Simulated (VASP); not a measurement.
# In3TeMo3 (Pm-3m) in VASP: notebook

The runs below take In3TeMo3 through single point, with PBE.

Program: VASP 6.6.1. These are calculated values, not measurements. Logs are shortened: lines on timing, memory, paths and dates and some standing lists are left out, and cuts for length are marked.

**1. The cell of the first run**

It takes space group Pm-3m (No. 221, cubic). Conventional cell: a = 5.478 Å, b = 5.478 Å, c = 5.478 Å, α = 90.00°, β = 90.00°, γ = 90.00°. Within 3.6 Å of In (site symmetry 4/mmm) lie 4 Mo at 2.74 Å. Within 3.6 Å of Te (site symmetry m-3m) lie 6 Mo at 2.74 Å. Mo (site symmetry 4/mmm) has 4 In at 2.74 Å and 2 Te at 2.74 Å within 3.6 Å.

The cell was generated, and may not be a known phase.

**2. Single point, PBE**

Input file INCAR:

```
SYSTEM = In3TeMo3
ALGO = Normal
EDIFF = 1E-6
ENCUT = 500
GGA = PE
GGA_COMPAT = .False.
ISIF = 2
ISMEAR = 0
LASPH = .True.
LCHARG = .False.
LREAL = .False.
LWAVE = .False.
NBANDS = 52
NELM = 120
PREC = Accurate
SIGMA = 0.2
```

Input file KPOINTS:

```
k-points
0
Gamma
  3 3 3
  0 0 0
```

Input file POSCAR:

```
In3TeMo3
1.0
    5.4781590953      0.0000000000      0.0000000000
    0.0000000000      5.4781590953      0.0000000000
    0.0000000000      0.0000000000      5.4781590953
In Te Mo
3 1 3
Direct
    0.0000000000      0.5000000000      0.5000000000
    0.5000000000      0.0000000000      0.5000000000
    0.5000000000      0.5000000000      0.0000000000
    0.0000000000      0.0000000000      0.0000000000
    0.5000000000      0.0000000000      0.0000000000
    0.0000000000      0.5000000000      0.0000000000
    0.0000000000      0.0000000000      0.5000000000
```

Potentials or basis: VASP PAW PBE potentials, release 64 (In_d, Te, Mo_sv).

On the command line:

```console
> cat potpaw_PBE.64/In_d/POTCAR potpaw_PBE.64/Te/POTCAR potpaw_PBE.64/Mo_sv/POTCAR > POTCAR
> mpirun -np 1 vasp_std > vasp.out
```

OUTCAR:

```text
SYSTEM = In3TeMo3
   EDIFF = 1E-6
   ENCUT = 500
   GGA = PE
   ISIF = 2
   ISMEAR = 0
   LASPH = .True.
   LREAL = .False.
   NELM = 120
   PREC = Accurate

 ion  position               nearest neighbor table
   1  0.000  0.500  0.500-   6 2.74   7 2.74   6 2.74   7 2.74   3 3.87   2 3.87   2 3.87   3 3.87
                             2 3.87   3 3.87   3 3.87   2 3.87
   2  0.500  0.000  0.500-   5 2.74   7 2.74   5 2.74   7 2.74   3 3.87   1 3.87   1 3.87   3 3.87
                             3 3.87   1 3.87   3 3.87   1 3.87
   3  0.500  0.500  0.000-   5 2.74   6 2.74   5 2.74   6 2.74   1 3.87   2 3.87   2 3.87   1 3.87
                             2 3.87   1 3.87   2 3.87   1 3.87
   4  0.000  0.000  0.000-   5 2.74   6 2.74   7 2.74   7 2.74   6 2.74   5 2.74
   5  0.500  0.000  0.000-   2 2.74   3 2.74   4 2.74   2 2.74   3 2.74   4 2.74
   6  0.000  0.500  0.000-   1 2.74   3 2.74   4 2.74   1 2.74   4 2.74   3 2.74
   7  0.000  0.000  0.500-   1 2.74   2 2.74   4 2.74   4 2.74   1 2.74   2 2.74

  LATTYP: Found a simple cubic cell.
 ALAT       =     5.4781590953

  Lattice vectors:

 A1 = (   5.4781590953,   0.0000000000,   0.0000000000)
 A2 = (   0.0000000000,   5.4781590953,   0.0000000000)
 A3 = (   0.0000000000,   0.0000000000,   5.4781590953)

Analysis of symmetry for initial positions (statically):
=====================================================================
 Subroutine PRICEL returns:
 Original cell was already a primitive cell.

 Routine SETGRP: Setting up the symmetry group for a
 simple cubic supercell.

 Subroutine GETGRP returns: Found 48 space group operations
 (whereof 48 operations were pure point group operations)
 out of a pool of 48 trial point group operations.

The static configuration has the point symmetry O_h .

Analysis of symmetry for dynamics (positions and initial velocities):
=====================================================================
 Subroutine PRICEL returns:
 Original cell was already a primitive cell.

 Routine SETGRP: Setting up the symmetry group for a
 simple cubic supercell.

 Subroutine GETGRP returns: Found 48 space group operations
 (whereof 48 operations were pure point group operations)
 out of a pool of 48 trial point group operations.

The dynamic configuration has the point symmetry O_h .

 Subroutine INISYM returns: Found 48 space group operations
 (whereof 48 operations are pure point group operations),
 and found     1 'primitive' translations

----------------------------------------------------------------------------------------

                                     Primitive cell

  volume of cell :     164.4008

  direct lattice vectors                    reciprocal lattice vectors
     5.478159095  0.000000000  0.000000000     0.182543074  0.000000000  0.000000000
     0.000000000  5.478159095  0.000000000     0.000000000  0.182543074  0.000000000
     0.000000000  0.000000000  5.478159095     0.000000000  0.000000000  0.182543074

  length of vectors
     5.478159095  5.478159095  5.478159095     0.182543074  0.182543074  0.182543074

  position of ions in fractional coordinates (direct lattice)
     0.000000000  0.500000000  0.500000000
     0.500000000  0.000000000  0.500000000
     0.500000000  0.500000000  0.000000000
     0.000000000  0.000000000  0.000000000
     0.500000000  0.000000000  0.000000000
     0.000000000  0.500000000  0.000000000
     0.000000000  0.000000000  0.500000000

  ion indices of the primitive-cell ions
   primitive index   ion index
                 1           1
                 2           2
                 3           3
                 4           4
                 5           5
                 6           6
                 7           7

----------------------------------------------------------------------------------------

 KPOINTS: k-points

Automatic generation of k-mesh.
 Grid dimensions read from file:
 generate k-points for:    3    3    3

 Generating k-lattice:

  Cartesian coordinates                     Fractional coordinates (reciprocal lattice)
     0.060847691  0.000000000  0.000000000     0.333333333  0.000000000  0.000000000
     0.000000000  0.060847691  0.000000000     0.000000000  0.333333333  0.000000000
     0.000000000  0.000000000  0.060847691     0.000000000  0.000000000  0.333333333

  Length of vectors
     0.060847691  0.060847691  0.060847691

  Shift w.r.t. Gamma in fractional coordinates (k-lattice)
     0.000000000  0.000000000  0.000000000

 Subroutine IBZKPT returns following result:
 ===========================================

 Found      4 irreducible k-points:

 Following reciprocal coordinates:
            Coordinates               Weight
  0.000000  0.000000  0.000000      1.000000
  0.333333  0.000000  0.000000      6.000000
  0.333333  0.333333  0.000000     12.000000
  0.333333  0.333333  0.333333      8.000000
   k-points           NKPTS =      4   k-points in BZ     NKDIM =      4   number of bands    NBANDS=     52
   number of dos      NEDOS =    301   number of ions     NIONS =      7
   total plane-waves  NPLWV =  64000
   dimension x,y,z NGX =    40 NGY =   40 NGZ =   40
   dimension x,y,z NGXF=    80 NGYF=   80 NGZF=   80
   ions per type =               3   1   3
   NGX,Y,Z   is equivalent  to a cutoff of  12.14, 12.14, 12.14 a.u.
   NGXF,Y,Z  is equivalent  to a cutoff of  24.28, 24.28, 24.28 a.u.
 SYSTEM =  In3TeMo3
   PREC   = accura    normal or accurate (medium, high low for compatibility)
   ISTART =      0    job   : 0-new  1-cont  2-samecut
   ICHARG =      2    charge: 1-file 2-atom 10-const
   ISPIN  =      1    spin polarized calculation?
   LNONCOLLINEAR =      F non collinear calculations
   LSORBIT =      F    spin-orbit coupling
   LASPH  =      T    aspherical Exc in radial PAW
   ENCUT  =  500.0 eV  36.75 Ry    6.06 a.u.   9.99  9.99  9.99*2*pi/ulx,y,z
   NELM   =    120;   NELMIN=  2; NELMDL= -5     # of ELM steps
   EDIFF  = 0.1E-05   stopping-criterion for ELM
   LREAL  =      F    real-space projection
[... 7 lines left out ...]
   TEBEG  =    0.0;   TEEND  =   0.0 temperature during run
   PSTRESS=    0.0 pullay stress
   NELECT =      87.0000    total number of electrons
   NUPDOWN=      -1.0000    fix difference up-down
   EMIN   =  10.00;   EMAX   =-10.00  energy-range for DOS
   EFERMI =   0.00;   METHOD = LEGACY
   ISMEAR =     0;   SIGMA  =   0.20  broadening in eV -4-tet -1-fermi 0-gaus
   EFERMI_NEDOS =   21; number of points for ismear=-14 and -15
   IALGO  =     38    algorithm
   IMIX   =      4    mixing-type and parameters
     AMIX     =   0.40;   BMIX     =  1.00
     AMIX_MAG =   1.60;   BMIX_MAG =  1.00
  volume/ion in A,a.u.               =      23.49       158.49
  Fermi-wavevector in a.u.,A,eV,Ry     =   1.324179  2.502335 23.857126  1.753449
  Thomas-Fermi vector in A             =   2.453732
   LORBIT       =      0    0 simple, 1 ext, 2 COOP (PROOUT), +10 PAW based schemes
   GGA     = PE    functional components
   LHFCALC =     F    Hartree Fock is set to
   AEXX    =    0.0000 exact exchange contribution
   IVDW    =     0    specifies the selected vdW correction
   LEPSILON=     F    determine dielectric tensor
   LRPA    =     F    only Hartree local field effects (RPA)
 non-spin polarized calculation
 Gauss-broadening in eV      SIGMA  =   0.20
  energy-cutoff  :      500.00
  volume of cell :      164.40
 maximum number of plane-waves:      4197
 NGX is ok and might be reduce to    40

 number of electron      86.9999965 magnetization

 Free energy of the ion-electron system (eV)
  ---------------------------------------------------
  ext. energy  EPLUGINS =         0.00000000
  ---------------------------------------------------
  free energy    TOTEN  =       -37.81610940 eV

  energy without entropy =      -37.59493858  energy(sigma->0) =      -37.70552399

 E-fermi :   8.2991     XC(G=0): -10.7288

 val. band max:        8.1336848391   @ k =   0.0000   0.0000   0.0000
 cond. band min:       8.3074985817   @ k =   0.3333   0.3333   0.0000
 fundamental gap:      0.1738137426
 Fermi energy:         8.2991139250

 k-point     1 :       0.0000    0.0000    0.0000
  band No.  band energies     occupation
      1     -52.5402      2.00000
      2     -52.5363      2.00000
      3     -52.5363      2.00000
      4     -26.9796      2.00000
      5     -26.9796      2.00000
      6     -26.9796      2.00000
[... 44 lines left out ...]
     51      10.1161      0.00000
     52      10.1646      0.00000

 k-point     2 :       0.3333    0.0000    0.0000
  band No.  band energies     occupation
      1     -52.5393      2.00000
      2     -52.5372      2.00000
      3     -52.5362      2.00000
      4     -26.9793      2.00000
      5     -26.9793      2.00000
      6     -26.9776      2.00000
[... 44 lines left out ...]
     51       9.9287      0.00000
     52      10.2877      0.00000

 k-point     3 :       0.3333    0.3333    0.0000
  band No.  band energies     occupation
      1     -52.5386      2.00000
      2     -52.5373      2.00000
      3     -52.5367      2.00000
      4     -26.9948      2.00000
      5     -26.9791      2.00000
      6     -26.9603      2.00000
[... 44 lines left out ...]
     51      10.5592      0.00000
     52      10.7366      0.00000

 k-point     4 :       0.3333    0.3333    0.3333
  band No.  band energies     occupation
      1     -52.5382      2.00000
      2     -52.5372      2.00000
      3     -52.5372      2.00000
      4     -27.0120      2.00000
      5     -26.9603      2.00000
      6     -26.9603      2.00000
[... 44 lines left out ...]
     51      11.7886      0.00000
     52      11.7910      0.00000

------------------------ aborting loop because EDIFF is reached ----------------------------------------

  FORCE on cell =-STRESS in cart. coord.  units (eV):
  Direction    XX          YY          ZZ          XY          YZ          ZX
  --------------------------------------------------------------------------------------
  -------------------------------------------------------------------------------------
  Total       -0.1538059     -0.1538059     -0.1538059      0.0000000      0.0000000      0.0000000
  in kB       -1.4989242     -1.4989242     -1.4989242      0.0000000      0.0000000      0.0000000
  external PRESSURE =      -1.4989242 kB  Pullay stress =       0.0000000 kB

 VOLUME and BASIS-vectors are now :
 -----------------------------------------------------------------------------
  energy-cutoff  :      500.00
  volume of cell :      164.40
      direct lattice vectors                 reciprocal lattice vectors
     5.478159095  0.000000000  0.000000000     0.182543074  0.000000000  0.000000000
     0.000000000  5.478159095  0.000000000     0.000000000  0.182543074  0.000000000
     0.000000000  0.000000000  5.478159095     0.000000000  0.000000000  0.182543074

 POSITION                                       TOTAL-FORCE (eV/Angst)
 -----------------------------------------------------------------------------------
      0.00000      2.73908      2.73908         0.000000      0.000000      0.000000
      2.73908      0.00000      2.73908         0.000000      0.000000      0.000000
      2.73908      2.73908      0.00000         0.000000      0.000000      0.000000
      0.00000      0.00000      0.00000         0.000000      0.000000      0.000000
      2.73908      0.00000      0.00000         0.000000      0.000000      0.000000
      0.00000      2.73908      0.00000         0.000000      0.000000      0.000000
      0.00000      0.00000      2.73908         0.000000      0.000000      0.000000
 -----------------------------------------------------------------------------------
    total drift:                               -0.000000      0.000000     -0.000000

  FREE ENERGIE OF THE ION-ELECTRON SYSTEM (eV)
  ---------------------------------------------------
  free  energy   TOTEN  =       -37.8161094002 eV

  energy  without entropy=      -37.5949385801  energy(sigma->0) =      -37.70552399
```

It took 71 s on 1 thread of Intel Xeon 8259CL, shared host; peak memory 0.26 GiB.

What came out:

* Free energy: -37.8161 eV
* Pressure: -0.1 GPa
* Band gap on the k mesh: zero (an odd number of electrons rules out a gap without spin polarisation)

Caveat: the k points lie up to 0.38 Å⁻¹ apart, too coarse for converged energies and pressures of a metal; spin-orbit coupling is left out, which moves the levels of the heavy elements.

**3. Single point, PBE**

This run uses another cell than the first one, of 23.54 Å³/atom.

Input file INCAR:

```
SYSTEM = In3TeMo3
ALGO = Normal ; EDIFF = 1E-6
ENCUT = 500 ; GGA = PE
GGA_COMPAT = .False. ; ISIF = 2
ISMEAR = 0 ; LASPH = .True.
LCHARG = .False. ; LREAL = .False.
LWAVE = .False. ; NBANDS = 52
NELM = 120 ; PREC = Accurate
SIGMA = 0.2
```

KPOINTS is that of step 2.

Changes to POSCAR since step 2:

```diff
@@ -2,5 +2,5 @@
 1.0
-    5.4781590953      0.0000000000      0.0000000000
-    0.0000000000      5.4781590953      0.0000000000
-    0.0000000000      0.0000000000      5.4781590953
+    5.4822733143      0.0000000000      0.0000000000
+    0.0000000000      5.4822733143      0.0000000000
+    0.0000000000      0.0000000000      5.4822733143
 In Te Mo
```

Potentials or basis: VASP PAW PBE potentials, release 64 (In_d, Te, Mo_sv).

On the command line:

```console
> cat potpaw_PBE.64/In_d/POTCAR potpaw_PBE.64/Te/POTCAR potpaw_PBE.64/Mo_sv/POTCAR > POTCAR
> mpirun -np 1 vasp_std > vasp.out
```

It took 75 s on 1 thread of Intel Xeon 8259CL, shared host; peak memory 0.26 GiB.

The run converged. Its results:

| Item | Value |
| --- | --- |
| Free energy | -37.8157 eV |
| Pressure | -0.4 GPa |
| Band gap on the k mesh | zero (an odd number of electrons rules out a gap without spin polarisation) |

Levels at points of the mesh, in eV from the Fermi level:
```tsv
k point	band 39	band 40	band 41	band 42	band 43	band 44	band 45	band 46	band 47	band 48
(0.00, 0.00, 0.00)	-0.79	-0.16	-0.16	-0.16	0.03	0.03	0.03	0.53	0.53	0.53
```

Caveat: the k points lie up to 0.38 Å⁻¹ apart, too coarse for converged energies and pressures of a metal; spin-orbit coupling is left out, which moves the levels of the heavy elements.

The gap in the log of VASP goes by the Fermi energy; the results here count the filled bands.